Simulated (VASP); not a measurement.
# Sn (Im-3m) in VASP: single point with LDA

Aim: the single point of Sn with LDA.

Program: VASP 6.6.1. These are calculated values, not measurements. Logs are shortened: lines on timing, memory, paths and dates and some standing lists are left out, and cuts for length are marked.

## (1) The cell of the first run

The structure is cubic, space group Im-3m (No. 229). Conventional cell: a = 3.703 Å, b = 3.703 Å, c = 3.703 Å, α = 90.00°, β = 90.00°, γ = 90.00°. Sn (site symmetry m-3m) has 14 Sn at 3.21 to 3.70 Å within 4.2 Å.

This isn't the form of Sn at room conditions, which is tetragonal (white tin).

## (2) Single point, LDA

INCAR reads:

```
SYSTEM = Sn
ALGO     = Normal         ! electronic algorithm
EDIFF    = 1E-6           ! SCF threshold, eV
ENCUT    = 500            ! plane-wave cutoff, eV
GGA_COMPAT= .False.      
ISIF     = 2              ! what is computed and relaxed
ISMEAR   = -1             ! smearing method
LASPH    = .True.         ! aspherical terms in the spheres
LCHARG   = .False.        ! write CHGCAR
LREAL    = .False.        ! projectors in reciprocal space
LWAVE    = .False.        ! write WAVECAR
NBANDS   = 13             ! bands
NELM     = 120            ! most SCF steps
PREC     = Accurate       ! precision mode
SIGMA    = 0.05           ! smearing width, eV
```

KPOINTS reads:

```
k-points
0
Gamma
  15 15 15
  0 0 0
```

POSCAR reads:

```
Sn
1.0
   -1.8513820607      1.8513820607      1.8513820607
    1.8513820607     -1.8513820607      1.8513820607
    1.8513820607      1.8513820607     -1.8513820607
Sn
1
Direct
    0.0000000000      0.0000000000      0.0000000000
```

Potentials or basis: VASP PAW LDA potentials, release 64 (Sn_d).

Started as:

```bash
$ cat potpaw_LDA.64/Sn_d/POTCAR > POTCAR
$ mpirun -np 1 vasp_std > vasp.out
```

OUTCAR:

```text
SYSTEM = Sn
   EDIFF = 1E-6
   ENCUT = 500
   ISIF = 2
   ISMEAR = -1
   LASPH = .True.
   LREAL = .False.
   NELM = 120
   PREC = Accurate

 ion  position               nearest neighbor table
   1  0.000  0.000  0.000-

  LATTYP: Found a body centered cubic cell.
 ALAT       =     3.7027641214

  Lattice vectors:

 A1 = (  -1.8513820607,   1.8513820607,   1.8513820607)
 A2 = (   1.8513820607,  -1.8513820607,   1.8513820607)
 A3 = (   1.8513820607,   1.8513820607,  -1.8513820607)

Analysis of symmetry for initial positions (statically):
=====================================================================
 Subroutine PRICEL returns:
 Original cell was already a primitive cell.

 Routine SETGRP: Setting up the symmetry group for a
 body centered cubic supercell.

 Subroutine GETGRP returns: Found 48 space group operations
 (whereof 48 operations were pure point group operations)
 out of a pool of 48 trial point group operations.

The static configuration has the point symmetry O_h .

Analysis of symmetry for dynamics (positions and initial velocities):
=====================================================================
 Subroutine PRICEL returns:
 Original cell was already a primitive cell.

 Routine SETGRP: Setting up the symmetry group for a
 body centered cubic supercell.

 Subroutine GETGRP returns: Found 48 space group operations
 (whereof 48 operations were pure point group operations)
 out of a pool of 48 trial point group operations.

The dynamic configuration has the point symmetry O_h .

 Subroutine INISYM returns: Found 48 space group operations
 (whereof 48 operations are pure point group operations),
 and found     1 'primitive' translations

----------------------------------------------------------------------------------------

                                     Primitive cell

  volume of cell :      25.3833

  direct lattice vectors                    reciprocal lattice vectors
    -1.851382061  1.851382061  1.851382061     0.000000000  0.270068513  0.270068513
     1.851382061 -1.851382061  1.851382061     0.270068513  0.000000000  0.270068513
     1.851382061  1.851382061 -1.851382061     0.270068513  0.270068513  0.000000000

  length of vectors
     3.206687793  3.206687793  3.206687793     0.381934554  0.381934554  0.381934554

  position of ions in fractional coordinates (direct lattice)
     0.000000000  0.000000000  0.000000000

  ion indices of the primitive-cell ions
   primitive index   ion index
                 1           1

----------------------------------------------------------------------------------------

 KPOINTS: k-points

Automatic generation of k-mesh.
 Grid dimensions read from file:
 generate k-points for:   15   15   15

 Generating k-lattice:

  Cartesian coordinates                     Fractional coordinates (reciprocal lattice)
     0.000000000  0.018004568  0.018004568     0.066666667  0.000000000  0.000000000
     0.018004568  0.000000000  0.018004568     0.000000000  0.066666667  0.000000000
     0.018004568  0.018004568  0.000000000     0.000000000  0.000000000  0.066666667

  Length of vectors
     0.025462304  0.025462304  0.025462304

  Shift w.r.t. Gamma in fractional coordinates (k-lattice)
     0.000000000  0.000000000  0.000000000

 Subroutine IBZKPT returns following result:
 ===========================================

 Found    120 irreducible k-points:

 Following reciprocal coordinates:
            Coordinates               Weight
  0.000000  0.000000  0.000000      1.000000
  0.066667  0.000000  0.000000     12.000000
  0.133333  0.000000  0.000000     12.000000
  0.200000  0.000000  0.000000     12.000000
  0.266667  0.000000  0.000000     12.000000
  0.333333  0.000000  0.000000     12.000000
[... 16 lines left out ...]
  0.333333  0.200000 -0.000000     48.000000
  0.400000  0.200000 -0.000000     24.000000
 [... further k-points ...]
   k-points           NKPTS =    120   k-points in BZ     NKDIM =    120   number of bands    NBANDS=     13
   number of dos      NEDOS =    301   number of ions     NIONS =      1
   total plane-waves  NPLWV =  13824
   dimension x,y,z NGX =    24 NGY =   24 NGZ =   24
   dimension x,y,z NGXF=    48 NGYF=   48 NGZF=   48
   ions per type =               1
   NGX,Y,Z   is equivalent  to a cutoff of  12.44, 12.44, 12.44 a.u.
   NGXF,Y,Z  is equivalent  to a cutoff of  24.88, 24.88, 24.88 a.u.
 SYSTEM =  Sn
   PREC   = accura    normal or accurate (medium, high low for compatibility)
   ISTART =      0    job   : 0-new  1-cont  2-samecut
   ICHARG =      2    charge: 1-file 2-atom 10-const
   ISPIN  =      1    spin polarized calculation?
   LNONCOLLINEAR =      F non collinear calculations
   LSORBIT =      F    spin-orbit coupling
   LASPH  =      T    aspherical Exc in radial PAW
   ENCUT  =  500.0 eV  36.75 Ry    6.06 a.u.   5.85  5.85  5.85*2*pi/ulx,y,z
   NELM   =    120;   NELMIN=  2; NELMDL= -5     # of ELM steps
   EDIFF  = 0.1E-05   stopping-criterion for ELM
   LREAL  =      F    real-space projection
   EDIFFG = 0.1E-04   stopping-criterion for IOM
   NSW    =      0    number of steps for IOM
   IBRION =     -1    ionic relax: 0-MD 1-quasi-New 2-CG
   NFREE  =      0    steps in history (QN), initial steepest desc. (CG)
   ISIF   =      2    stress and relaxation
   ISYM   =      2    0-nonsym 1-usesym 2-fastsym
   POTIM  = 0.5000    time-step for ionic-motion
   TEBEG  =    0.0;   TEEND  =   0.0 temperature during run
   PSTRESS=    0.0 pullay stress
   NELECT =      14.0000    total number of electrons
   NUPDOWN=      -1.0000    fix difference up-down
   EMIN   =  10.00;   EMAX   =-10.00  energy-range for DOS
   EFERMI =   0.00;   METHOD = LEGACY
   ISMEAR =    -1;   SIGMA  =   0.05  broadening in eV -4-tet -1-fermi 0-gaus
   EFERMI_NEDOS =   21; number of points for ismear=-14 and -15
   IALGO  =     38    algorithm
   IMIX   =      4    mixing-type and parameters
     AMIX     =   0.40;   BMIX     =  1.00
     AMIX_MAG =   1.60;   BMIX_MAG =  1.00
  volume/ion in A,a.u.               =      25.38       171.29
  Fermi-wavevector in a.u.,A,eV,Ry     =   1.342563  2.537077 24.524180  1.802476
  Thomas-Fermi vector in A             =   2.470707
   LORBIT       =      0    0 simple, 1 ext, 2 COOP (PROOUT), +10 PAW based schemes
   GGA     = CA    functional components
   LHFCALC =     F    Hartree Fock is set to
   AEXX    =    0.0000 exact exchange contribution
   IVDW    =     0    specifies the selected vdW correction
   LEPSILON=     F    determine dielectric tensor
   LRPA    =     F    only Hartree local field effects (RPA)
 non-spin polarized calculation
  energy-cutoff  :      500.00
  volume of cell :       25.38
 maximum number of plane-waves:       670
   NGX = 11   NGY = 11   NGZ = 11

 number of electron      13.9999998 magnetization

 Free energy of the ion-electron system (eV)
  ---------------------------------------------------
  ext. energy  EPLUGINS =         0.00000000
  ---------------------------------------------------
  free energy    TOTEN  =        -4.44238241 eV

  energy without entropy =       -4.43680079  energy(sigma->0) =       -4.43959160

 E-fermi :   8.6699     XC(G=0): -10.9312

 val. band max:        8.6697904589   @ k =   0.2667   0.2000   0.0667
 cond. band min:       8.6705964610   @ k =  -0.2667   0.4667   0.0667
 fundamental gap:      0.0008060021
 Fermi energy:         8.6699495596

 k-point     1 :       0.0000    0.0000    0.0000
  band No.  band energies     occupation
      1     -12.8359      2.00000
      2     -12.8359      2.00000
      3     -12.8359      2.00000
      4     -12.6627      2.00000
      5     -12.6627      2.00000
      6      -2.9442      2.00000
      7      17.1513      0.00000
      8      17.1513      0.00000
      9      17.1513      0.00000
     10      21.0195      0.00000
     11      21.0195      0.00000
     12      21.0195      0.00000
     13      21.9919      0.00000

 k-point     2 :       0.0667    0.0000    0.0000
  band No.  band energies     occupation
      1     -12.8385      2.00000
      2     -12.8324      2.00000
      3     -12.8243      2.00000
      4     -12.6656      2.00000
      5     -12.6631      2.00000
      6      -2.8418      2.00000
      7      16.2452      0.00000
      8      16.7239      0.00000
      9      17.0019      0.00000
     10      20.0301      0.00000
     11      20.3308      0.00000
     12      20.8218      0.00000
     13      22.5479      0.00000

 k-point     3 :       0.1333    0.0000    0.0000
  band No.  band energies     occupation
      1     -12.8457      2.00000
      2     -12.8232      2.00000
      3     -12.7912      2.00000
      4     -12.6731      2.00000
      5     -12.6640      2.00000
      6      -2.5339      2.00000
      7      14.2405      0.00000
      8      15.8075      0.00000
      9      16.5760      0.00000
     10      19.1176      0.00000
     11      19.4679      0.00000
     12      20.7177      0.00000
     13      22.9090      0.00000
[... 305 lines left out ...]
 k-point    23 :       0.3333    0.2000   -0.0000
  band No.  band energies     occupation
      1     -12.8621      2.00000
      2     -12.7799      2.00000
      3     -12.6877      2.00000
      4     -12.6768      2.00000
      5     -12.6029      2.00000
      6       1.9302      2.00000
      7       5.5787      2.00000
      8       8.8864      0.02600
      9      13.2067      0.00000
     10      18.8401      0.00000
     11      21.2585      0.00000
     12      22.9817      0.00000
     13      23.9860      0.00000

 k-point    24 :       0.4000    0.2000   -0.0000
  band No.  band energies     occupation
      1     -12.8632      2.00000
      2     -12.7782      2.00000
      3     -12.6893      2.00000
      4     -12.6719      2.00000
      5     -12.5994      2.00000
      6       2.6610      2.00000
      7       4.6876      2.00000
      8       8.7437      0.37222
      9      13.1156      0.00000
     10      18.7712      0.00000
     11      22.0347      0.00000
     12      22.8809      0.00000
     13      23.1224      0.00000

 [... further k-points ...]

------------------------ aborting loop because EDIFF is reached ----------------------------------------

  FORCE on cell =-STRESS in cart. coord.  units (eV):
  Direction    XX          YY          ZZ          XY          YZ          ZX
  --------------------------------------------------------------------------------------
  -------------------------------------------------------------------------------------
  Total       -0.0079010     -0.0079010     -0.0079010      0.0000000      0.0000000      0.0000000
  in kB       -0.4987050     -0.4987050     -0.4987050      0.0000000      0.0000000      0.0000000
  external PRESSURE =      -0.4987050 kB  Pullay stress =       0.0000000 kB

 VOLUME and BASIS-vectors are now :
 -----------------------------------------------------------------------------
  energy-cutoff  :      500.00
  volume of cell :       25.38
      direct lattice vectors                 reciprocal lattice vectors
    -1.851382061  1.851382061  1.851382061     0.000000000  0.270068513  0.270068513
     1.851382061 -1.851382061  1.851382061     0.270068513  0.000000000  0.270068513
     1.851382061  1.851382061 -1.851382061     0.270068513  0.270068513  0.000000000

 POSITION                                       TOTAL-FORCE (eV/Angst)
 -----------------------------------------------------------------------------------
      0.00000      0.00000      0.00000        -0.000000      0.000000     -0.000000
 -----------------------------------------------------------------------------------
    total drift:                                0.000000      0.000000      0.000000

  FREE ENERGIE OF THE ION-ELECTRON SYSTEM (eV)
  ---------------------------------------------------
  free  energy   TOTEN  =        -4.4423824135 eV

  energy  without entropy=       -4.4368007862  energy(sigma->0) =       -4.43959160
```

It took 25 s on 1 thread of AMD EPYC (Zen 3), shared host; peak memory 0.12 GiB.

What came out:

| Quantity | Value |
| --- | --- |
| Free energy | -4.4424 eV |
| Pressure | 0.0 GPa |
| Band gap on the k mesh | zero (bands 7 and 8 overlap by 11.14 eV) |

Levels at points of the mesh, in eV from the Fermi level:
```tsv
k point	band 3	band 4	band 5	band 6	band 7	band 8	band 9	band 10	band 11	band 12
(0.00, 0.00, 0.00)	-21.51	-21.33	-21.33	-11.61	8.48	8.48	8.48	12.35	12.35	12.35
```

Caveat: spin-orbit coupling is left out, which moves the levels of the heavy elements.
